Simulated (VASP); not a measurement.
# SnS2 (P-3m1) in VASP: single point with PBE+D3(BJ)

Aim: the single point of SnS2 with PBE+D3(BJ).

Everything below comes from runs of VASP 6.6.1. Logs are shortened: lines on timing, memory, paths and dates and some standing lists are left out, and cuts for length are marked.

## Step 1: The cell of the first run

The structure is trigonal, space group P-3m1 (No. 164). The conventional cell has a = 3.669 Å, b = 3.669 Å, c = 5.807 Å, α = 90.00°, β = 90.00°, γ = 120.00°. Sn (site symmetry -3m) has 6 S at 2.58 Å within 3.4 Å. Within 3.4 Å of S (site symmetry 3m) lie 3 Sn at 2.58 Å.

## Step 2: Single point, PBE+D3(BJ)

INCAR

```
PREC     = Accurate       # precision mode
ENCUT    = 500            # plane-wave cutoff, eV
EDIFF    = 1E-6           # SCF threshold, eV
ISMEAR   = 0              # smearing method
SIGMA    = 0.02           # smearing width, eV
LREAL    = False          # projectors in reciprocal space
LASPH    = True           # aspherical terms in the spheres
NELM     = 120            # most SCF steps
ALGO     = Normal         # electronic algorithm
ISIF     = 2              # what is computed and relaxed
LWAVE    = False          # write WAVECAR
LCHARG   = True           # write CHGCAR
GGA      = PE             # functional
IVDW     = 12             # dispersion correction
LELF     = True           # ELF
LVHAR    = True         
NBANDS   = 20             # bands
GGA_COMPAT= False
```

KPOINTS

```
regular mesh
0
Gamma
  9 9 6
```

POSCAR

```
SnS2
1.0
    3.6693901231      0.0000000000      0.0000000000
   -1.8346950616      3.1777850630      0.0000000000
    0.0000000000      0.0000000000      5.8072187221
Sn S
1 2
Direct
    0.0000000000      0.0000000000      0.0000000000
    0.3333333333      0.6666666667      0.2545551926
    0.6666666667      0.3333333333      0.7454448074
```

Potentials or basis: VASP PAW PBE potentials, release 64 (Sn_d, S).

Run with:

```console
$ cat potpaw_PBE.64/Sn_d/POTCAR potpaw_PBE.64/S/POTCAR > POTCAR
$ mpirun -np 1 vasp_std > vasp.out
```

OUTCAR:

```text
PREC = Accurate
   ENCUT = 500
   EDIFF = 1E-6
   ISMEAR = 0
   LREAL = False
   LASPH = True
   NELM = 120
   ISIF = 2
   GGA = PE
   IVDW = 12
 IVDW          = 12

 ion  position               nearest neighbor table
   1  0.000  0.000  0.000-   2 2.58   3 2.58   3 2.58   2 2.58   3 2.58   2 2.58
   2  0.333  0.667  0.255-   1 2.58   1 2.58   1 2.58
   3  0.667  0.333  0.745-   1 2.58   1 2.58   1 2.58

  LATTYP: Found a hexagonal cell.
 ALAT       =     3.6693901231
 C/A-ratio  =     1.5826114224

  Lattice vectors:

 A1 = (   3.6693901231,   0.0000000000,   0.0000000000)
 A2 = (  -1.8346950616,   3.1777850630,   0.0000000000)
 A3 = (   0.0000000000,   0.0000000000,   5.8072187221)

Analysis of symmetry for initial positions (statically):
=====================================================================
 Subroutine PRICEL returns:
 Original cell was already a primitive cell.

 Routine SETGRP: Setting up the symmetry group for a
 hexagonal supercell.

 Subroutine GETGRP returns: Found 12 space group operations
 (whereof 12 operations were pure point group operations)
 out of a pool of 24 trial point group operations.

The static configuration has the point symmetry D_3d.

Analysis of symmetry for dynamics (positions and initial velocities):
=====================================================================
 Subroutine PRICEL returns:
 Original cell was already a primitive cell.

 Routine SETGRP: Setting up the symmetry group for a
 hexagonal supercell.

 Subroutine GETGRP returns: Found 12 space group operations
 (whereof 12 operations were pure point group operations)
 out of a pool of 24 trial point group operations.

The dynamic configuration has the point symmetry D_3d.

 Subroutine INISYM returns: Found 12 space group operations
 (whereof 12 operations are pure point group operations),
 and found     1 'primitive' translations

----------------------------------------------------------------------------------------

                                     Primitive cell

  volume of cell :      67.7153

  direct lattice vectors                    reciprocal lattice vectors
     3.669390123  0.000000000  0.000000000     0.272524852  0.157342297  0.000000000
    -1.834695062  3.177785063  0.000000000     0.000000000  0.314684593  0.000000000
     0.000000000  0.000000000  5.807218722     0.000000000  0.000000000  0.172199472

  length of vectors
     3.669390123  3.669390123  5.807218722     0.314684593  0.314684593  0.172199472

  position of ions in fractional coordinates (direct lattice)
     0.000000000  0.000000000  0.000000000
[... 81 lines left out ...]
   LREAL  =      F    real-space projection
   EDIFFG = 0.1E-04   stopping-criterion for IOM
   NSW    =      0    number of steps for IOM
   IBRION =     -1    ionic relax: 0-MD 1-quasi-New 2-CG
   NFREE  =      0    steps in history (QN), initial steepest desc. (CG)
   ISIF   =      2    stress and relaxation
   ISYM   =      2    0-nonsym 1-usesym 2-fastsym
   POTIM  = 0.5000    time-step for ionic-motion
   TEBEG  =    0.0;   TEEND  =   0.0 temperature during run
   PSTRESS=    0.0 pullay stress
   NELECT =      26.0000    total number of electrons
   NUPDOWN=      -1.0000    fix difference up-down
   EMIN   =  10.00;   EMAX   =-10.00  energy-range for DOS
   EFERMI =   0.00;   METHOD = LEGACY
   ISMEAR =     0;   SIGMA  =   0.02  broadening in eV -4-tet -1-fermi 0-gaus
   EFERMI_NEDOS =   21; number of points for ismear=-14 and -15
   IALGO  =     38    algorithm
   IMIX   =      4    mixing-type and parameters
     AMIX     =   0.40;   BMIX     =  1.00
     AMIX_MAG =   1.60;   BMIX_MAG =  1.00
  volume/ion in A,a.u.               =      22.57       152.32
  Fermi-wavevector in a.u.,A,eV,Ry     =   1.189882  2.248550 19.263376  1.415818
  Thomas-Fermi vector in A             =   2.325979
   LORBIT       =      0    0 simple, 1 ext, 2 COOP (PROOUT), +10 PAW based schemes
   GGA     = PE    functional components
   LHFCALC =     F    Hartree Fock is set to
   AEXX    =    0.0000 exact exchange contribution
   IVDW    =    12    specifies the selected vdW correction
   LEPSILON=     F    determine dielectric tensor
   LRPA    =     F    only Hartree local field effects (RPA)
 non-spin polarized calculation
 Gauss-broadening in eV      SIGMA  =   0.02
  energy-cutoff  :      500.00
  volume of cell :       67.72
 maximum number of plane-waves:      1743
 NGX is ok and might be reduce to    28

 number of electron      25.9999997 magnetization

 Free energy of the ion-electron system (eV)
  ---------------------------------------------------
  ext. energy  EPLUGINS =         0.00000000
  ---------------------------------------------------
  free energy    TOTEN  =       -13.15404289 eV

  energy without entropy =      -13.15404289  energy(sigma->0) =      -13.15404289

 E-fermi :   4.9752     XC(G=0):  -9.6607

 val. band max:        4.8286041489   @ k =   0.0000   0.0000   0.0000
 cond. band min:       6.0775892931   @ k =   0.0000   0.4444   0.3333
 fundamental gap:      1.2489851442
 Fermi energy:         4.9752193964

 k-point     1 :       0.0000    0.0000    0.0000
  band No.  band energies     occupation
      1     -16.1962      2.00000
      2     -16.1962      2.00000
      3     -16.1575      2.00000
      4     -16.1313      2.00000
      5     -16.1313      2.00000
      6      -8.9759      2.00000
[... 541 lines left out ...]
     19      12.7501      0.00000
     20      14.9529      0.00000

 [... further k-points ...]

------------------------ aborting loop because EDIFF is reached ----------------------------------------

 Edisp (eV)   -0.98427

 E8    (eV) :    -0.4022

  FORCE on cell =-STRESS in cart. coord.  units (eV):
  Direction    XX          YY          ZZ          XY          YZ          ZX
  --------------------------------------------------------------------------------------
  -------------------------------------------------------------------------------------
  Total      -0.05090    -0.05090    -0.03592     0.00000     0.00000     0.00000
  in kB      -1.20437    -1.20437    -0.84996     0.00000     0.00000     0.00000
  external pressure =       -1.09 kB  Pullay stress =        0.00 kB

 VOLUME and BASIS-vectors are now :
 -----------------------------------------------------------------------------
  energy-cutoff  :      500.00
  volume of cell :       67.72
      direct lattice vectors                 reciprocal lattice vectors
     3.669390123  0.000000000  0.000000000     0.272524852  0.157342297  0.000000000
    -1.834695062  3.177785063  0.000000000     0.000000000  0.314684593  0.000000000
     0.000000000  0.000000000  5.807218722     0.000000000  0.000000000  0.172199472

 POSITION                                       TOTAL-FORCE (eV/Angst)
 -----------------------------------------------------------------------------------
      0.00000      0.00000      0.00000        -0.000000      0.000000      0.000000
     -0.00000      2.11852      1.47826         0.000000     -0.000000     -0.007193
      1.83470      1.05926      4.32896        -0.000000      0.000000      0.007193
 -----------------------------------------------------------------------------------
    total drift:                                0.000000      0.000000     -0.000000

  FREE ENERGIE OF THE ION-ELECTRON SYSTEM (eV)
  ---------------------------------------------------
  free  energy   TOTEN  =       -14.1383121722 eV

  energy  without entropy=      -14.1383121722  energy(sigma->0) =      -14.13831217
```

OSZICAR:

```text
N       E                     dE             d eps       ncg     rms          rms(c)
DAV:   1     0.212007853513E+03    0.21201E+03   -0.12168E+04  2588   0.153E+03
DAV:   2     0.112914731785E+02   -0.20072E+03   -0.19238E+03  2640   0.403E+02
DAV:   3    -0.127463504221E+02   -0.24038E+02   -0.23491E+02  2996   0.117E+02
DAV:   4    -0.136296645156E+02   -0.88331E+00   -0.88130E+00  3092   0.237E+01
DAV:   5    -0.136541689379E+02   -0.24504E-01   -0.24502E-01  3512   0.402E+00    0.863E+00
DAV:   6    -0.131766584136E+02    0.47751E+00   -0.98807E-01  3776   0.105E+01    0.622E+00
DAV:   7    -0.131539556440E+02    0.22703E-01   -0.27977E-01  3008   0.325E+00    0.210E+00
DAV:   8    -0.131536022630E+02    0.35338E-03   -0.26509E-02  3408   0.155E+00    0.630E-01
DAV:   9    -0.131539952275E+02   -0.39296E-03   -0.27972E-03  2928   0.398E-01    0.161E-01
DAV:  10    -0.131539908164E+02    0.44111E-05   -0.36416E-04  3208   0.127E-01    0.724E-02
DAV:  11    -0.131540434787E+02   -0.52662E-04   -0.78931E-05  2784   0.540E-02    0.249E-02
DAV:  12    -0.131540428944E+02    0.58426E-06   -0.34829E-06  3120   0.126E-02
   1 F= -.14138312E+02 E0= -.14138312E+02  d E =-.233097E-27
```

Run time: 77 s. Hardware: 1 thread of Intel Xeon Platinum 8259CL at 2.50GHz (Skylake/Cascade Lake), shared host; peak memory 0.22 GiB.

Results:

```
Free energy                : -14.1383 eV
Pressure                   : -0.1 GPa
Largest force              : 0.007 eV/Å
Band gap on the k mesh     : 1.25 eV (least direct gap 1.73 eV)
Dispersion energy per atom : -0.328 eV
```

Forces on the atoms (eV/Å):
```
Sn   0.000  0.000  0.000
S    0.000  0.000 -0.007
S    0.000  0.000  0.007
```

Caveat: spin-orbit coupling is left out, which moves the levels of the heavy elements.
